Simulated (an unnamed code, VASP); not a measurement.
**ZrSc3 in VASP and in the unnamed code**

```
Zr Sc
1.0
     6.58420    0.00000    0.00000
    -3.29210    5.70208    0.00000
     0.00000    0.00000    5.14014
Zr Sc
2 6
Cartesian
  0.0000 3.8014 1.2850
  3.2921 1.9007 3.8551
  3.2921 3.7935 1.2850
  -1.6392 4.7478 3.8551
  1.6529 0.9543 1.2850
  0.0000 1.9086 3.8551
  4.9313 0.9543 1.2850
  1.6392 4.7478 3.8551
```

Alike in both runs: functional PBE; k mesh 3 × 3 × 4; occupations gaussian, width 0.1 eV; no spin polarisation.

The unnamed code relaxed the structure, and its values are those at the end. VASP's run is a single point on that final structure, the one shown.

```csv
,VASP,unnamed code
version,VASP 6.6.1,unnamed code
potentials or method,"VASP PAW PBE potentials, release 64 (Zr_sv, Sc_sv)","scalar-relativistic, plane waves, PAW"
plane-wave cutoff (eV),520,420
valence electrons in the cell,90,90
```

```tsv
	VASP	unnamed code	unnamed code less VASP
gap on the k mesh at the Fermi level (eV)	none	none	-
pressure (GPa)	0.1	0.1	-0.03
rms of the force components (eV/Å)	0.003	0.003	-0.0004
```

A gap of «none» marks a metal or a gap that the smearing closes.

The k mesh is coarse, so the values compare programs but aren't converged.

How long it took:

|  | VASP | unnamed code |
| --- | --- | --- |
| wall time | not given | 29 s |
| run on | 1 core | 1 thread |
| processor | Intel Xeon Platinum 8488C (Sapphire Rapids) | Arm Neoverse V1 |
| launch command | `mpirun -np 1 vasp_std > vasp.out` | `dft run input.yaml --threads 1 --pin off --max-ram 2560MiB --backend cpu --events-out ev --progress --plain --runs-dir out` |

Each run was timed once on a shared host, so it is rough. The unnamed code's time covers its whole relaxation, of 5 steps. The unnamed code was a development build.
